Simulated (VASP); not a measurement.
Crystal: V.

```
CELL_PARAMETERS angstrom
-1.47500 1.47500 1.47500
1.47500 -1.47500 1.47500
1.47500 1.47500 -1.47500
ATOMIC_POSITIONS crystal
V 0.00000 0.00000 0.00000
```

| Property | Result |
| --- | --- |
| Program | VASP 6.6.1 |
| Task | relaxation of cell and atoms |
| Functional | LDA |
| Potentials or basis | VASP PAW LDA potentials, release 64 (V_sv) |
| Cutoff | 500 eV |
| k mesh | 20 × 20 × 20 |
| Occupations | gaussian, width 0.1 eV |
| Spin | no spin polarisation |

At the start: pressure -4.5 GPa; volume 12.84 Å³/atom.

Task: How do energy, volume and symmetry change on relaxing?

Result: Over 6 steps the energy falls by 3.9 meV/atom and the volume is 12.56 Å³/atom (-2.2 %); space group Im-3m (No. 229, to 0.1 Å) before and after.

The path:
```csv
step,energy change (eV),largest force (eV/Å),pressure (GPa),volume (Å³)
1,0.0000,0.0000,-4.48,12.84
2,0.0040,0.0000,6.85,12.18
3,-0.0039,0.0000,-0.04,12.56
4,-0.0039,0.0000,0.06,12.56
5,-0.0039,0.0000,-0.07,12.56
6,-0.0039,0.0000,0.00,12.56
```

Final structure:
```xyz
1
Lattice="-1.4643 1.4643 1.4643 1.4643 -1.4643 1.4643 1.4643 1.4643 -1.4643" Properties=species:S:1:pos:R:3 pbc="T T T"
V     0.0000    0.0000    0.0000
```

Timing: the LDA cell relaxation behind this took 90 s (wall time) on one MPI rank of Intel Xeon 8481C. Launch command: `mpirun -np 1 vasp_std > vasp.out`. The host was shared with other jobs.
